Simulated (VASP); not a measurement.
WSe2: single point with PBEsol+D4

System: WSe2, a slab with vacuum.

```
CELL_PARAMETERS angstrom
3.30337 0.00000 0.00000
-1.65168 2.86080 0.00000
0.00000 0.00000 25.04000
ATOMIC_POSITIONS crystal
Se 0.66667 0.33333 0.30634
Se 0.66667 0.33333 0.43873
W 0.33333 0.66667 0.37250
```

```json
{"Program": "VASP 6.6.1", "Task": "single point", "Functional": "PBEsol", "Dispersion": "D4", "Potentials or basis": "VASP PAW PBE potentials, release 64 (Se, W_sv)", "Cutoff": "400 eV", "k mesh": "12 × 12 × 1", "Occupations": "gaussian, width 0.04 eV", "Spin": "no spin polarisation"}
```

* Largest force: 0.078 eV/Å
* Band gap on the k mesh: 1.55 eV
* Dispersion energy per atom: -0.189 eV

Forces on the atoms (eV/Å):
```
Se   0.000  0.000 -0.078
Se   0.000  0.000  0.051
W    0.000  0.000  0.027
```

Levels at points of the mesh, in eV from the valence-band top:
| k point | band 9 | band 10 | band 11 | band 12 | band 13 | band 14 | band 15 | band 16 | band 17 | band 18 |
| --- | --- | --- | --- | --- | --- | --- | --- | --- | --- | --- |
| (0.00, 0.00, 0.00) | -2.42 | -2.10 | -1.27 | -1.27 | -0.28 | 2.98 | 2.98 | 3.21 | 3.21 | 4.37 |
| (0.50, 0.00, 0.00) | -4.20 | -3.04 | -2.07 | -0.98 | -0.94 | 2.40 | 2.79 | 3.76 | 4.38 | 4.51 |

It took 3.5 min on 1 thread of Intel Xeon 8481C (shared host), peak memory 0.32 GiB.

Caveat: the PAW data sets were made with another functional, which shifts forces and pressure a little; spin-orbit coupling is left out, which moves the levels of the heavy elements.
